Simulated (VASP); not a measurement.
# Cr (R-3m) in VASP: notebook

The runs below take Cr through single point, with PBEsol.

Program: VASP 6.6.1. These are calculated values, not measurements. Logs are shortened: lines on timing, memory, paths and dates and some standing lists are left out, and cuts for length are marked.

## (1) The cell of the first run

The structure is trigonal, space group R-3m (No. 166). The conventional cell has a = 2.321 Å, b = 2.321 Å, c = 8.015 Å, α = 90.00°, β = 90.00°, γ = 120.00°. Within 3.1 Å of Cr (site symmetry -3m) lie 12 Cr at 2.32 to 2.99 Å.

## (2) Single point, PBEsol

File INCAR:

```
SYSTEM = Cr
  PREC = Accurate
  ENCUT = 520
  EDIFF = 1E-7
  ISMEAR = 0
  SIGMA = 0.15
  LREAL = .False.
  LASPH = .True.
  NELM = 100
  ALGO = Fast
  ISIF = 2
  LWAVE = .False.
  LCHARG = .False.
  GGA = PS
  NBANDS = 12
```

File KPOINTS:

```
Automatic mesh
0
Gamma
  24 24 24
  0 0 0
```

File POSCAR:

```
Cr
1.0
    0.4485085396      2.0893934407      2.0893934407
    2.0893934407      0.4485085396      2.0893934407
    2.0893934407      2.0893934407      0.4485085396
Cr
1
Direct
    0.0000000000      0.0000000000      0.0000000000
```

Potentials or basis: VASP PAW PBE potentials, release 64 (Cr_pv).

On the command line:

```console
$ cat potpaw_PBE.64/Cr_pv/POTCAR > POTCAR
$ mpirun -np 1 vasp_std > vasp.out
```

OUTCAR:

```text
SYSTEM = Cr
   PREC = Accurate
   ENCUT = 520
   EDIFF = 1E-7
   ISMEAR = 0
   LREAL = .False.
   LASPH = .True.
   NELM = 100
   ISIF = 2
   GGA = PS

 ion  position               nearest neighbor table
   1  0.000  0.000  0.000-

  LATTYP: Found a trigonal (rhomboedric) cell.
 ALAT       =     2.9886936628
 COS(alpha) =     0.6985651702

  Lattice vectors:

 A1 = (   0.4485085396,   2.0893934407,   2.0893934407)
 A2 = (   2.0893934407,   0.4485085396,   2.0893934407)
 A3 = (   2.0893934407,   2.0893934407,   0.4485085396)

Analysis of symmetry for initial positions (statically):
=====================================================================
 Subroutine PRICEL returns:
 Original cell was already a primitive cell.

 Routine SETGRP: Setting up the symmetry group for a
 trigonal (rhombohedral) supercell.

 Subroutine GETGRP returns: Found 12 space group operations
 (whereof 12 operations were pure point group operations)
 out of a pool of 12 trial point group operations.

The static configuration has the point symmetry D_3d.

Analysis of symmetry for dynamics (positions and initial velocities):
=====================================================================
 Subroutine PRICEL returns:
 Original cell was already a primitive cell.

 Routine SETGRP: Setting up the symmetry group for a
 trigonal (rhombohedral) supercell.

 Subroutine GETGRP returns: Found 12 space group operations
 (whereof 12 operations were pure point group operations)
 out of a pool of 12 trial point group operations.

The dynamic configuration has the point symmetry D_3d.

 Subroutine INISYM returns: Found 12 space group operations
 (whereof 12 operations are pure point group operations),
 and found     1 'primitive' translations

----------------------------------------------------------------------------------------

                                     Primitive cell

  volume of cell :      12.4590

  direct lattice vectors                    reciprocal lattice vectors
     0.448508540  2.089393441  2.089393441    -0.334248524  0.275178742  0.275178742
     2.089393441  0.448508540  2.089393441     0.275178742 -0.334248524  0.275178742
     2.089393441  2.089393441  0.448508540     0.275178742  0.275178742 -0.334248524

  length of vectors
     2.988693663  2.988693663  2.988693663     0.512999762  0.512999762  0.512999762

  position of ions in fractional coordinates (direct lattice)
     0.000000000  0.000000000  0.000000000

  ion indices of the primitive-cell ions
   primitive index   ion index
                 1           1

----------------------------------------------------------------------------------------

 KPOINTS: Automatic mesh

Automatic generation of k-mesh.
 Grid dimensions read from file:
 generate k-points for:   24   24   24

 Generating k-lattice:

  Cartesian coordinates                     Fractional coordinates (reciprocal lattice)
    -0.013927022  0.011465781  0.011465781     0.041666667  0.000000000  0.000000000
     0.011465781 -0.013927022  0.011465781     0.000000000  0.041666667  0.000000000
     0.011465781  0.011465781 -0.013927022     0.000000000  0.000000000  0.041666667

  Length of vectors
     0.021374990  0.021374990  0.021374990

  Shift w.r.t. Gamma in fractional coordinates (k-lattice)
     0.000000000  0.000000000  0.000000000

 Subroutine IBZKPT returns following result:
 ===========================================

 Found   1313 irreducible k-points:

 Following reciprocal coordinates:
            Coordinates               Weight
  0.000000  0.000000  0.000000      1.000000
  0.041667 -0.000000 -0.000000      6.000000
  0.083333  0.000000  0.000000      6.000000
  0.125000  0.000000  0.000000      6.000000
  0.166667 -0.000000 -0.000000      6.000000
  0.208333 -0.000000 -0.000000      6.000000
[... 16 lines left out ...]
  0.416667  0.041667  0.000000     12.000000
  0.458333  0.041667 -0.000000     12.000000
 [... further k-points ...]
   k-points           NKPTS =   1313   k-points in BZ     NKDIM =   1313   number of bands    NBANDS=     12
   number of dos      NEDOS =    301   number of ions     NIONS =      1
   total plane-waves  NPLWV =  13824
   dimension x,y,z NGX =    24 NGY =   24 NGZ =   24
   dimension x,y,z NGXF=    48 NGYF=   48 NGZF=   48
   ions per type =               1
   NGX,Y,Z   is equivalent  to a cutoff of  13.35, 13.35, 13.35 a.u.
   NGXF,Y,Z  is equivalent  to a cutoff of  26.70, 26.70, 26.70 a.u.
 SYSTEM =  Cr
   PREC   = accura    normal or accurate (medium, high low for compatibility)
   ISTART =      0    job   : 0-new  1-cont  2-samecut
   ICHARG =      2    charge: 1-file 2-atom 10-const
   ISPIN  =      1    spin polarized calculation?
   LNONCOLLINEAR =      F non collinear calculations
   LSORBIT =      F    spin-orbit coupling
   LASPH  =      T    aspherical Exc in radial PAW
   ENCUT  =  520.0 eV  38.22 Ry    6.18 a.u.   5.56  5.56  5.56*2*pi/ulx,y,z
   NELM   =    100;   NELMIN=  2; NELMDL= -5     # of ELM steps
   EDIFF  = 0.1E-06   stopping-criterion for ELM
   LREAL  =      F    real-space projection
   EDIFFG = 0.1E-05   stopping-criterion for IOM
   NSW    =      0    number of steps for IOM
   IBRION =     -1    ionic relax: 0-MD 1-quasi-New 2-CG
   NFREE  =      0    steps in history (QN), initial steepest desc. (CG)
   ISIF   =      2    stress and relaxation
   ISYM   =      2    0-nonsym 1-usesym 2-fastsym
   POTIM  = 0.5000    time-step for ionic-motion
   TEBEG  =    0.0;   TEEND  =   0.0 temperature during run
   PSTRESS=    0.0 pullay stress
   NELECT =      12.0000    total number of electrons
   NUPDOWN=      -1.0000    fix difference up-down
   EMIN   =  10.00;   EMAX   =-10.00  energy-range for DOS
   EFERMI =   0.00;   METHOD = LEGACY
   ISMEAR =     0;   SIGMA  =   0.15  broadening in eV -4-tet -1-fermi 0-gaus
   EFERMI_NEDOS =   21; number of points for ismear=-14 and -15
   IALGO  =     68    algorithm
   IMIX   =      4    mixing-type and parameters
     AMIX     =   0.40;   BMIX     =  1.00
     AMIX_MAG =   1.60;   BMIX_MAG =  1.00
  volume/ion in A,a.u.               =      12.46        84.08
  Fermi-wavevector in a.u.,A,eV,Ry     =   1.616742  3.055200 35.563658  2.613855
  Thomas-Fermi vector in A             =   2.711279
   LORBIT       =      0    0 simple, 1 ext, 2 COOP (PROOUT), +10 PAW based schemes
   GGA     = PS    functional components
   LHFCALC =     F    Hartree Fock is set to
   AEXX    =    0.0000 exact exchange contribution
   IVDW    =     0    specifies the selected vdW correction
   LEPSILON=     F    determine dielectric tensor
   LRPA    =     F    only Hartree local field effects (RPA)
 non-spin polarized calculation
 RMM-DIIS sequential band-by-band and
 Gauss-broadening in eV      SIGMA  =   0.15
  energy-cutoff  :      520.00
  volume of cell :       12.46
 maximum number of plane-waves:       352
   NGX = 11   NGY = 11   NGZ = 11

 number of electron      11.9999998 magnetization

 Free energy of the ion-electron system (eV)
  ---------------------------------------------------
  ext. energy  EPLUGINS =         0.00000000
  ---------------------------------------------------
  free energy    TOTEN  =        -9.31248550 eV

  energy without entropy =       -9.29704259  energy(sigma->0) =       -9.30476405

 E-fermi :   9.8605     XC(G=0): -13.2542

 val. band max:        9.8599556110   @ k =  -0.2500   0.0417   0.0000
 cond. band min:       9.8610548169   @ k =  -0.2500   0.3750   0.2500
 fundamental gap:      0.0010992060
 Fermi energy:         9.8605004638

 k-point     1 :       0.0000    0.0000    0.0000
  band No.  band energies     occupation
      1     -33.1281      2.00000
      2     -32.1938      2.00000
      3     -32.1938      2.00000
      4       2.3884      2.00000
      5       6.9935      2.00000
      6       9.5245      1.99847
      7       9.5245      1.99847
      8      11.7395      0.00000
      9      11.7395      0.00000
     10      17.2917      0.00000
     11      22.8563      0.00000
     12      30.9693      0.00000

 k-point     2 :       0.0417   -0.0000   -0.0000
  band No.  band energies     occupation
      1     -33.1253      2.00000
      2     -32.2219      2.00000
      3     -32.1998      2.00000
      4       2.4712      2.00000
      5       7.0403      2.00000
      6       9.4730      1.99974
      7       9.5808      1.99163
      8      11.6520      0.00000
      9      11.7203      0.00000
     10      17.2916      0.00000
     11      22.9819      0.00000
     12      30.9852      0.00000

 k-point     3 :       0.0833    0.0000    0.0000
  band No.  band energies     occupation
      1     -33.1169      2.00000
      2     -32.3038      2.00000
      3     -32.2171      2.00000
      4       2.7155      2.00000
      5       7.1761      2.00000
      6       9.3292      2.00000
      7       9.7477      1.71252
      8      11.4080      0.00000
      9      11.6644      0.00000
     10      17.2917      0.00000
     11      23.3338      0.00000
     12      31.0402      0.00000
[... 286 lines left out ...]
 k-point    23 :       0.4167    0.0417    0.0000
  band No.  band energies     occupation
      1     -33.5925      2.00000
      2     -32.9759      2.00000
      3     -32.5164      2.00000
      4       5.8152      2.00000
      5       7.4929      2.00000
      6      10.2668      0.00013
      7      10.6681      0.00000
      8      10.9607      0.00000
      9      13.1863      0.00000
     10      17.2905      0.00000
     11      21.9304      0.00000
     12      25.4144      0.00000

 k-point    24 :       0.4583    0.0417   -0.0000
  band No.  band energies     occupation
      1     -33.6871      2.00000
      2     -32.9637      2.00000
      3     -32.5391      2.00000
      4       5.7754      2.00000
      5       7.4324      2.00000
      6      10.5896      0.00000
      7      10.6194      0.00000
      8      11.4550      0.00000
      9      13.5385      0.00000
     10      17.2895      0.00000
     11      20.8293      0.00000
     12      25.4454      0.00000

 [... further k-points ...]

------------------------ aborting loop because EDIFF is reached ----------------------------------------

  FORCE on cell =-STRESS in cart. coord.  units (eV):
  Direction    XX          YY          ZZ          XY          YZ          ZX
  --------------------------------------------------------------------------------------
  -------------------------------------------------------------------------------------
  Total        0.0313590      0.0313590      0.0313590     -1.8077528     -1.8077528     -1.8077528
  in kB        4.0326375      4.0326375      4.0326375   -232.4696012   -232.4696012   -232.4696012
  external PRESSURE =       4.0326375 kB  Pullay stress =       0.0000000 kB

 VOLUME and BASIS-vectors are now :
 -----------------------------------------------------------------------------
  energy-cutoff  :      520.00
  volume of cell :       12.46
      direct lattice vectors                 reciprocal lattice vectors
     0.448508540  2.089393441  2.089393441    -0.334248524  0.275178742  0.275178742
     2.089393441  0.448508540  2.089393441     0.275178742 -0.334248524  0.275178742
     2.089393441  2.089393441  0.448508540     0.275178742  0.275178742 -0.334248524

 POSITION                                       TOTAL-FORCE (eV/Angst)
 -----------------------------------------------------------------------------------
      0.00000      0.00000      0.00000         0.000000     -0.000000     -0.000000
 -----------------------------------------------------------------------------------
    total drift:                               -0.000000     -0.000000     -0.000000

  FREE ENERGIE OF THE ION-ELECTRON SYSTEM (eV)
  ---------------------------------------------------
  free  energy   TOTEN  =        -9.3124855019 eV

  energy  without entropy=       -9.2970425926  energy(sigma->0) =       -9.30476405
```

Wall time 2.5 min (1 thread of AMD EPYC 9R45 (Zen 5), shared host); peak memory 0.27 GiB.

What came out:

- Free energy: -9.3125 eV
- Pressure: 0.4 GPa
- Band gap on the k mesh: zero (band 6 reaches 11.55 eV, above the bottom of band 7 at 8.92 eV)

Levels at points of the mesh, in eV from the Fermi level:
```
           k point  band 4  band 5  band 6  band 7  band 8  band 9
(0.00, 0.00, 0.00)   -7.47   -2.87   -0.34   -0.34    1.88    1.88
(0.50, 0.00, 0.00)   -4.19   -2.47    0.80    0.82    2.21    3.65
(0.50, 0.50, 0.00)   -4.29   -3.65    1.65    1.96    3.67    3.95
(0.50, 0.50, 0.50)   -4.65   -2.31   -0.42   -0.42    2.18    2.18
```

Caveat: the PAW data sets were made with another functional, which shifts forces and pressure a little; the run has no spin polarisation.

## (3) Single point, PBEsol

This run uses another cell than the first one, of the same volume but with other edges.

File INCAR:

```
SYSTEM = Cr
PREC = Accurate
ENCUT = 520
EDIFF = 1E-6
ISMEAR = 0
SIGMA = 0.15
LREAL = .FALSE.
LASPH = .TRUE.
NELM = 60
ALGO = Fast
ISIF = 2
LWAVE = .FALSE.
LCHARG = .FALSE.
GGA = PS
NBANDS = 12
```

File KPOINTS:

```
Automatic mesh
0
G
  24 24 24
  0 0 0
```

File POSCAR:

```
Cr
1.0
   -0.5817496605      1.5998115663      1.5998115663
    1.5998115663     -0.5817496605      1.5998115663
    1.5998115663      1.5998115663     -0.5817496605
Cr
1
Direct
    0.0000000000      0.0000000000      0.0000000000
```

Potentials or basis: VASP PAW PBE potentials, release 64 (Cr_pv).

On the command line:

```console
$ cat potpaw_PBE.64/Cr_pv/POTCAR > POTCAR
$ mpirun -np 1 vasp_std > vasp.out
```

OUTCAR:

```text
SYSTEM = Cr
   PREC = Accurate
   ENCUT = 520
   EDIFF = 1E-6
   ISMEAR = 0
   LREAL = .FALSE.
   LASPH = .TRUE.
   NELM = 60
   ISIF = 2
   GGA = PS

 ion  position               nearest neighbor table
   1  0.000  0.000  0.000-

  LATTYP: Found a trigonal (rhomboedric) cell.
 ALAT       =     2.3360707958
 COS(alpha) =     0.1279069767

  Lattice vectors:

 A1 = (  -0.5817496605,   1.5998115663,   1.5998115663)
 A2 = (   1.5998115663,  -0.5817496605,   1.5998115663)
 A3 = (   1.5998115663,   1.5998115663,  -0.5817496605)
[... 541 lines left out ...]

 [... further k-points ...]

------------------------ aborting loop because EDIFF is reached ----------------------------------------

  FORCE on cell =-STRESS in cart. coord.  units (eV):
  Direction    XX          YY          ZZ          XY          YZ          ZX
  --------------------------------------------------------------------------------------
  -------------------------------------------------------------------------------------
  Total       -0.5526576     -0.5526576     -0.5526576      0.8856290      0.8856290      0.8856290
  in kB      -71.0695057    -71.0695057    -71.0695057    113.8882597    113.8882597    113.8882597
  external PRESSURE =     -71.0695057 kB  Pullay stress =       0.0000000 kB

 VOLUME and BASIS-vectors are now :
 -----------------------------------------------------------------------------
  energy-cutoff  :      520.00
  volume of cell :       12.46
      direct lattice vectors                 reciprocal lattice vectors
    -0.581749660  1.599811566  1.599811566    -0.178261735  0.280125583  0.280125583
     1.599811566 -0.581749660  1.599811566     0.280125583 -0.178261735  0.280125583
     1.599811566  1.599811566 -0.581749660     0.280125583  0.280125583 -0.178261735

 POSITION                                       TOTAL-FORCE (eV/Angst)
 -----------------------------------------------------------------------------------
      0.00000      0.00000      0.00000        -0.000000     -0.000000     -0.000000
 -----------------------------------------------------------------------------------
    total drift:                                0.000000     -0.000000      0.000000

  FREE ENERGIE OF THE ION-ELECTRON SYSTEM (eV)
  ---------------------------------------------------
  free  energy   TOTEN  =        -9.3751972099 eV

  energy  without entropy=       -9.3609342139  energy(sigma->0) =       -9.36806571
```

OSZICAR:

```text
N       E                     dE             d eps       ncg     rms          rms(c)
DAV:   1     0.822930183504E+02    0.82293E+02   -0.71278E+03 31672   0.118E+03
DAV:   2    -0.935021827803E+01   -0.91643E+02   -0.87964E+02 32112   0.295E+02
DAV:   3    -0.106613821491E+02   -0.13112E+01   -0.13032E+01 34664   0.428E+01
DAV:   4    -0.106687525522E+02   -0.73704E-02   -0.73701E-02 34232   0.322E+00
DAV:   5    -0.106688482902E+02   -0.95738E-04   -0.95737E-04 34816   0.338E-01    0.118E+01
RMM:   6    -0.939476825925E+01    0.12741E+01   -0.35118E+00 33449   0.218E+01    0.168E+00
RMM:   7    -0.938265411664E+01    0.12114E-01   -0.71606E-02 35451   0.337E+00    0.951E-01
RMM:   8    -0.937555570798E+01    0.70984E-02   -0.91373E-03 36478   0.104E+00    0.199E-01
RMM:   9    -0.937518214921E+01    0.37356E-03   -0.18005E-03 35757   0.588E-01    0.251E-02
RMM:  10    -0.937519893437E+01   -0.16785E-04   -0.17564E-04 37913   0.196E-01    0.946E-03
RMM:  11    -0.937519763020E+01    0.13042E-05   -0.20909E-05 34004   0.589E-02    0.319E-03
RMM:  12    -0.937519720988E+01    0.42031E-06   -0.25268E-06 25082   0.202E-02
   1 F= -.93751972E+01 E0= -.93680657E+01  d E =-.142630E-01
```

Run time: 67 s. Hardware: 1 thread of AMD EPYC 9R45 (Zen 5), shared host; peak memory 0.25 GiB.

What came out:

| Quantity | Value |
| --- | --- |
| Free energy | -9.3752 eV |
| Pressure | -7.1 GPa |
| Band gap on the k mesh | zero (band 6 reaches 11.03 eV, above the bottom of band 7 at 9.27 eV) |

Stress tensor (GPa, compression positive):
```
-7.11 11.39 11.39
11.39 -7.11 11.39
11.39 11.39 -7.11
```

Caveat: the PAW data sets were made with another functional, which shifts forces and pressure a little; the run has no spin polarisation.

## (4) Single point, PBEsol

This run uses another cell than the first one, of the same volume but with other edges.

File INCAR:

```
SYSTEM = Cr
  PREC = Accurate
  ENCUT = 520
  EDIFF = 1E-7
  ISMEAR = 0
  SIGMA = 0.15
  LREAL = .FALSE.
  LASPH = .TRUE.
  NELM = 100
  ALGO = Fast
  ISIF = 2
  LWAVE = .FALSE.
  LCHARG = .FALSE.
  GGA = PS
  NBANDS = 12
```

File KPOINTS:

```
regular mesh
0
G
  24 24 24
  0 0 0
```

File POSCAR:

```
Cr
1.0
   -0.1942427633      1.7481848699      1.7481848699
    1.7481848699     -0.1942427633      1.7481848699
    1.7481848699      1.7481848699     -0.1942427633
Cr
1
Direct
    0.0000000000      0.0000000000      0.0000000000
```

On the command line:

```console
$ cat potpaw_PBE.64/Cr_pv/POTCAR > POTCAR
$ mpirun -np 1 vasp_std > vasp.out
```

Run time: 87 s. Hardware: 1 thread of AMD EPYC 9R45 (Zen 5), shared host; peak memory 0.25 GiB.

The run converged. Its results:

* Free energy: -9.8334 eV
* Pressure: -18.1 GPa
* Band gap on the k mesh: zero (band 6 reaches 11.58 eV, above the bottom of band 7 at 9.19 eV)

Stress tensor (GPa, compression positive):
```
-18.08  -0.39  -0.39
 -0.39 -18.08  -0.39
 -0.39  -0.39 -18.08
```

Levels at points of the mesh, in eV from the Fermi level:
```tsv
k point	band 4	band 5	band 6	band 7	band 8	band 9
(0.00, 0.00, 0.00)	-7.48	-1.32	-1.32	0.59	1.28	1.28
(0.50, 0.00, 0.00)	-3.86	-1.45	0.08	0.42	1.63	2.32
(0.50, 0.50, 0.00)	-4.05	-3.19	1.88	2.33	2.88	3.49
(0.50, 0.50, 0.50)	-3.87	-1.13	-1.13	2.64	2.64	2.65
```

Caveat: the PAW data sets were made with another functional, which shifts forces and pressure a little; the run has no spin polarisation. Spin polarisation is off, so any magnetic state and its effect on volume and gap are missing.

## (5) Overview

```tsv
cell	further INCAR settings	gap on the mesh (eV)	pressure (GPa)
a = 2.989 Å, angles 45.7°, 1 atom	ALGO = Fast; EDIFF = 1e-07; NBANDS = 12	none	0.4
a = 2.336 Å, angles 82.7°, 1 atom	ALGO = Fast; EDIFF = 1e-06; NBANDS = 12	none	-7.1
a = 2.480 Å, angles 67.3°, 1 atom	ALGO = Fast; EDIFF = 1e-07; NBANDS = 12	none	-18.1
```

Alike in all rows: task single point; level PBEsol; potentials or basis VASP PAW PBE potentials, release 64 (Cr_pv); no spin polarisation; k mesh 24 × 24 × 24; cutoff (eV) 520; smearing gaussian 0.15 eV.

Caveats: the PAW data sets were made with another functional, which shifts forces and pressure a little; the run has no spin polarisation.

Total energies depend on the potentials used, so only differences within one code and one set of settings carry meaning.
